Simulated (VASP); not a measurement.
Wanted: the native input for a VASP 6.6.1 run.

```
Task                   : single point
Functional             : LDA
Potentials or basis    : VASP PAW LDA potentials, release 64 (Mn_pv, Rh_pv)
Cutoff                 : 520 eV
k mesh                 : 16 × 16 × 16
Occupations            : fermi-dirac, width 0.05 eV
Spin                   : collinear spin, ferromagnetic start
Starting moments       : [4.0, 0.0] μB
Dipole correction      : no
Further INCAR settings : ALGO = Normal; EDIFF = 1e-06; NBANDS = 25
```

The structure of MnRh lies in POSCAR:

```
MnRh
1.0
    2.9534420062      0.0000000000      0.0000000000
    0.0000000000      2.9534420062      0.0000000000
    0.0000000000      0.0000000000      2.9534420062
Mn Rh
1 1
Direct
    0.0000000000      0.0000000000      0.0000000000
    0.5000000000      0.5000000000      0.5000000000
```

One way to write it, as run:

INCAR

```
PREC     = Accurate       # precision mode
ENCUT    = 520            # plane-wave cutoff, eV
EDIFF    = 1E-6           # SCF threshold, eV
ISMEAR   = -1             # smearing method
SIGMA    = 0.05           # smearing width, eV
LREAL    = F              # projectors in reciprocal space
LASPH    = T              # aspherical terms in the spheres
NELM     = 150            # most SCF steps
ALGO     = Normal         # electronic algorithm
ISIF     = 2              # what is computed and relaxed
LWAVE    = F              # write WAVECAR
LCHARG   = T              # write CHGCAR
ISPIN    = 2              # spin polarisation
MAGMOM   = 4 0            # initial moments
LORBIT   = 11             # projections on sites
LMAXMIX  = 4              # l up to which the mixer works
GGA      = CA             # functional
LELF     = T              # ELF
LVHAR    = T            
NBANDS   = 25             # bands
```

KPOINTS

```
Automatic mesh
0
Gamma
  16 16 16
```

Potentials or basis: VASP PAW LDA potentials, release 64 (Mn_pv, Rh_pv).

Run with:

```bash
$ cat potpaw_LDA.64/Mn_pv/POTCAR potpaw_LDA.64/Rh_pv/POTCAR > POTCAR
$ mpirun -np 1 vasp_std > vasp.out
```

It gave:

The pressure is -0.2 GPa, the net moment is 3.93 μB per cell and the site moments are Mn +3.19; Rh +0.62 μB. The valence electrons inside the program's atomic spheres are Mn 11.72; Rh 13.91.

Wall time 54 s on 1 thread of Intel(R) Xeon(R) 6975P-C (Granite Rapids), with other jobs on the host, peak memory 0.26 GiB.
